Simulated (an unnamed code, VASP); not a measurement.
**Two plane-wave programs on CaO**

INCAR

```
ALGO = Normal
EDIFF = 1E-7
EDIFFG = -0.002
ENCUT = 600
GGA = CA
GGA_COMPAT = F
IBRION = 2
ISIF = 3
ISMEAR = 0
LASPH = T
LCHARG = F
LREAL = F
LWAVE = F
NELM = 120
NELMIN = 4
NSW = 100
PREC = Accurate
SIGMA = 0.02
```

File KPOINTS:

```
k-points
0
Gamma
  8 8 8
```

File POSCAR:

```
CaO
1.0
    0.0000000000      2.3557358111      2.3557358111
    2.3557358111      0.0000000000      2.3557358111
    2.3557358111      2.3557358111      0.0000000000
Ca O
1 1
Direct
    0.0000000000      0.0000000000      0.0000000000
    0.5000000000      0.5000000000      0.5000000000
```

Input for the unnamed code:

```yaml
crystal:
  lattice:
    - [0.0, 2.3557358111, 2.3557358111]
    - [2.3557358111, 0.0, 2.3557358111]
    - [2.3557358111, 2.3557358111, 0.0]
  atoms:
    - { symbol: Ca, position: [0.0, 0.0, 0.0] }
    - { symbol: O, position: [0.5, 0.5, 0.5] }
basis:
  ecutwfc: 420
kpoints:
  mp_grid: { grid: [8, 8, 8] }
hamiltonian:
  xc: lda
  pseudopotentials: { kind: paw, paw: { folder: soft_1 } }
scf:
  occupations: { method: gaussian, width: 0.02 }
output:
  forces: true
  stress: true
  eigenvalues: true
relax:
  adjacent_minimum: "off"
  f_tol: 0.002
  max_steps: 80
  cell: { stress_tol: 0.02 }
```

Alike in both runs: task relaxation of cell and atoms; functional LDA; k mesh 8 × 8 × 8; occupations gaussian, width 0.02 eV; no spin polarisation.

|  | VASP | unnamed code |
| --- | --- | --- |
| version | VASP 6.6.1 | unnamed code |
| potentials or method | VASP PAW LDA potentials, release 64 (Ca_sv, O), cutoff 600 eV | scalar-relativistic, plane waves, PAW |
| valence electrons in the cell | 16 | 16 |

|  | VASP | unnamed code | unnamed code less VASP |
| --- | --- | --- | --- |
| gap on the k mesh at the Fermi level, each at its own relaxed structure (eV) | 3.43 | 3.45 | +0.023 |
| relaxed volume (Å³/atom) | 13.13 | 13.04 | -0.087 |
| relaxed cell length with the largest relative difference (Å) | 3.336 | 3.329 | -0.0074 |

LDA's correlation is that of Perdew and Zunger in VASP and of Perdew and Wang (1992) in the unnamed code.

Run times:

- unnamed code: 1.2 s of wall time on 4 threads of an Arm Neoverse V1, started by `dft run input.yaml --threads 4 --pin off --max-ram 10240MiB --backend cpu --events-out ev --progress --plain --runs-dir out`.

Each time is that of a single run on a shared host, so it is rough. The unnamed code's time covers its whole relaxation, of 4 steps. The unnamed code was a development build. These times show the scale of the cost.
